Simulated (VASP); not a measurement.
ZrSi7: single point with PBE

Crystal: ZrSi7.

```
Zr Si
1.0
     6.89432    0.00000    0.00000
    -3.44716    5.97065    0.00000
     0.00000    0.00000    5.73843
Zr Si
1 7
Direct
  0.00000 0.00000 0.79531
  0.67024 0.00000 0.08149
  0.00000 0.67024 0.08149
  0.32976 0.32976 0.08149
  0.32976 0.00000 0.08149
  0.00000 0.32976 0.08149
  0.67024 0.67024 0.08149
  0.00000 0.00000 0.30769
```

The cell was generated, and may not be a known phase.

```yaml
Program: VASP 6.6.1
Task: single point
Functional: PBE
Potentials_or_basis: VASP PAW PBE potentials, release 64 (Zr_sv, Si)
Cutoff: 500 eV
k_mesh: 4 × 4 × 3
Occupations: gaussian, width 0.2 eV
Spin: no spin polarisation
Dipole_correction: no
Further_INCAR_settings: ALGO = Normal; EDIFF = 1e-06; NBANDS = 30
```

- Pressure: 0.5 GPa
- Largest force: 0.058 eV/Å
- Band gap on the k mesh: zero (bands 20 and 21 overlap by 0.32 eV)

Forces in eV/Å, atoms in the order of the input:
```
Zr   0.000  0.000  0.042
Si   0.058  0.000  0.001
Si  -0.029  0.051  0.001
Si  -0.029 -0.051  0.001
Si  -0.058  0.000  0.001
Si   0.029 -0.051  0.001
Si   0.029  0.051  0.001
Si   0.000  0.000 -0.047
```

Stress tensor (GPa, compression positive):
```
0.71 0.00 0.00
0.00 0.71 0.00
0.00 0.00 0.23
```

Levels at points of the mesh, in eV from the Fermi level:
| k point | band 18 | band 19 | band 20 | band 21 | band 22 | band 23 |
| --- | --- | --- | --- | --- | --- | --- |
| (0.00, 0.00, 0.00) | -0.69 | -0.69 | -0.06 | -0.06 | 0.16 | 0.43 |
| (0.50, 0.00, 0.00) | -1.07 | -0.42 | 0.21 | 0.25 | 0.38 | 0.41 |

Wall time 68 s on 1 thread of Intel Xeon 8481C, on a shared host, peak memory 0.32 GiB.

Caveat: the k points lie up to 0.36 Å⁻¹ apart.
